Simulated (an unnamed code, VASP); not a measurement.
**MoS2 in VASP and in the unnamed code**

Contents of INCAR:

```
SYSTEM = MoS2
  PREC = Accurate
  ENCUT = 400
  EDIFF = 1E-6
  ISMEAR = 0
  SIGMA = 0.04
  LREAL = .False.
  LASPH = .True.
  NELM = 120
  ALGO = Normal
  ISIF = 2
  LWAVE = .False.
  LCHARG = .False.
  LDIPOL = .True.
  IDIPOL = 3
  DIPOL = 0.5 0.5 0.368
  GGA = PS
  NBANDS = 20
  GGA_COMPAT = .False.
  NELMDL = -8
```

Contents of KPOINTS:

```
Automatic mesh
0
Gamma
  12 12 1
  0 0 0
```

POSCAR

```
MoS2
1.0
    3.1432510682      0.0000000000      0.0000000000
   -1.5716255341      2.7221352755      0.0000000000
    0.0000000000      0.0000000000     24.8600000000
S Mo
2 1
Direct
    0.6666666667      0.3333333333      0.3050923490
    0.6666666667      0.3333333333      0.4304061954
    0.3333333333      0.6666666667      0.3677456021
```

Input for the unnamed code:

```yaml
crystal:
  lattice:
    - [3.1432510682, 0.0, 0.0]
    - [-1.5716255341, 2.7221352755, 0.0]
    - [0.0, 0.0, 24.86]
  atoms:
    - { symbol: S, position: [0.6666666667, 0.3333333333, 0.305092349] }
    - { symbol: Mo, position: [0.3333333333, 0.6666666667, 0.3677456021] }
    - { symbol: S, position: [0.6666666667, 0.3333333333, 0.4304061954] }
basis:
  ecutwfc: 420
kpoints:
  mp_grid: { grid: [12, 12, 1] }
hamiltonian:
  xc: pbesol
  pseudopotentials: { kind: paw, paw: { folder: soft_1 } }
scf:
  occupations: { method: gaussian, width: 0.04 }
  n_extra_bands: 7
  max_iter: 160
output:
  forces: true
  eigenvalues: true
  write_density: true
  write_potential: true
  elf: true
  volumetric_format: npy
efield:
  axis: 3
  dipole_correction: true
```

Alike in both runs: task single point; functional PBEsol; k mesh 12 × 12 × 1; occupations gaussian, width 0.04 eV; no spin polarisation.

|  | VASP | unnamed code |
| --- | --- | --- |
| version | VASP 6.6.1 | unnamed code |
| potentials or method | VASP PAW PBE potentials, release 64 (S, Mo_sv), cutoff 400 eV | scalar-relativistic, plane waves, PAW |
| valence electrons in the cell | 26 | 26 |

```tsv
	VASP	unnamed code	unnamed code less VASP
gap on the k mesh at the Fermi level (eV)	1.80	1.80	-0.005
least direct gap on the mesh (eV)	1.80	1.80	-0.005
```

VASP's potentials were made for PBE, not for PBEsol, and the unnamed code warns of the same on its side.

Time and hardware:

|  | VASP | unnamed code |
| --- | --- | --- |
| wall time | not given | 3.5 s |
| run on | 1 core | 2 threads |
| processor | Intel Xeon Platinum 8488C (Sapphire Rapids) | Intel Xeon 6975P-C (Granite Rapids) |
| launch command | `mpirun -np 1 vasp_std > vasp.out` | `dft run input.yaml --threads 2 --pin off --max-ram 5120MiB --backend cpu --events-out ev --progress --plain --runs-dir out` |

Each time is that of a single run on a shared host, so it is rough. A run may also have computed things that aren't shown. The unnamed code was a development build.
